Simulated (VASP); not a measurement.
Wanted: the native input for a VASP 6.6.1 run.

```yaml
Task: single point
Functional: PBE
Dispersion: D3(BJ)
Potentials_or_basis: VASP PAW PBE potentials, release 64 (H, As)
Cutoff: 500 eV
k_mesh: 12 × 12 × 12
Occupations: gaussian, width 0.1 eV
Spin: no spin polarisation
Dipole_correction: no
Further_INCAR_settings: ALGO = Normal; EDIFF = 1e-06; NBANDS = 12
```

The structure of AsH3 lies in POSCAR:

```
AsH3
1.0
    3.6119154756      0.0000000000      0.0000000000
    0.0000000000      3.6119154756      0.0000000000
    0.0000000000      0.0000000000      3.6119154756
H As
3 1
Direct
    0.5000000000      0.0000000000      0.0000000000
    0.0000000000      0.5000000000      0.0000000000
    0.0000000000      0.0000000000      0.5000000000
    0.0000000000      0.0000000000      0.0000000000
```

These files were run (other wordings do the same):

INCAR

```
SYSTEM = AsH3
PREC = Accurate
ENCUT = 500
EDIFF = 1E-6
ISMEAR = 0
SIGMA = 0.1
LREAL = .False.
LASPH = .True.
NELM = 120
ALGO = Normal
ISIF = 2
LWAVE = .False.
LCHARG = .False.
GGA = PE
IVDW = 12
NBANDS = 12
GGA_COMPAT = .False.
```

KPOINTS

```
regular mesh
0
Gamma
  12 12 12
  0 0 0
```

Potentials or basis: VASP PAW PBE potentials, release 64 (H, As).

Launch:

```sh
$ cat potpaw_PBE.64/H/POTCAR potpaw_PBE.64/As/POTCAR > POTCAR
$ mpirun -np 1 vasp_std > vasp.out
```

It gave:

```yaml
Pressure: -1.5 GPa
Band_gap_on_the_k_mesh: zero (bands 4 and 5 overlap by 1.01 eV)
Dispersion_energy_per_atom: -0.101 eV
```

Run time: 31 s on 1 thread of Intel(R) Xeon(R) Processor (Emerald Rapids), with other jobs on the host, peak memory 0.2 GiB.
